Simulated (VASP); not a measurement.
Input of a VASP 6.6.1 run:

Contents of INCAR:

```
PREC = Accurate
ENCUT = 520
EDIFF = 1E-6
ISMEAR = 0
SIGMA = 0.15
LREAL = F
LASPH = T
NELM = 60
ALGO = Fast
ISIF = 2
LWAVE = F
LCHARG = F
GGA = PE
NBANDS = 18
```

KPOINTS

```
regular mesh
0
Gamma
  16 16 16
```

The input POSCAR:

```
ZnCu
1.0
    3.0186250000      0.0000000000      0.0000000000
    0.0000000000      3.0186250000      0.0000000000
    0.0000000000      0.0000000000      3.0186250000
Zn Cu
1 1
Direct
    0.5000000000      0.5000000000      0.5000000000
    0.0000000000      0.0000000000      0.0000000000
```

Potentials or basis: VASP PAW PBE potentials, release 64 (Zn, Cu).

Run with:

```sh
$ cat potpaw_PBE.64/Zn/POTCAR potpaw_PBE.64/Cu/POTCAR > POTCAR
$ mpirun -np 1 vasp_std > vasp.out
```

(1) Estimate the pressure.

(2) What does it give for the band gap on the k mesh?

## Answers

(1) -4.5 GPa.

(2) zero (an odd number of electrons rules out a gap without spin polarisation).

Caveat: the cell differs from its parent crystal (strain +0.025 along x and y, +0.025 along z); the cell stands under tension.

The PBE single point behind this (2 atoms in its input) took 3 min (wall time) on one MPI rank of AMD EPYC 7571. The host was shared with other jobs, which can slow a run.
